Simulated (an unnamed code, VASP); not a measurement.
## AlAu: VASP beside the unnamed code

```
CELL_PARAMETERS angstrom
3.21884 0.00000 0.00000
0.00000 3.21884 0.00000
0.00000 0.00000 3.21884
ATOMIC_POSITIONS crystal
Au 0.00000 0.00000 0.00000
Al 0.50000 0.50000 0.50000
```

Alike in both runs: task single point; functional r2SCAN; k mesh 10 × 10 × 10; non-collinear spin, spin-orbit coupling.

```csv
,VASP,unnamed code
version,VASP 6.6.1,unnamed code
potentials or method,"VASP PAW PBE potentials, release 64 (Au, Al)",PAW plane waves
plane-wave cutoff (eV),550,500
occupations,"fermi-dirac, width 0.1 eV",fermi-dirac
valence electrons in the cell,14,22
```

|  | VASP | unnamed code | unnamed code less VASP |
| --- | --- | --- | --- |
| pressure (GPa) | -5.2 | -5.2 | -0.03 |

VASP's potentials were made for PBE, not for r2SCAN. VASP's potentials hold 14 valence electrons a cell and the unnamed code's 22, so a difference there can come from the potentials and not from the codes.
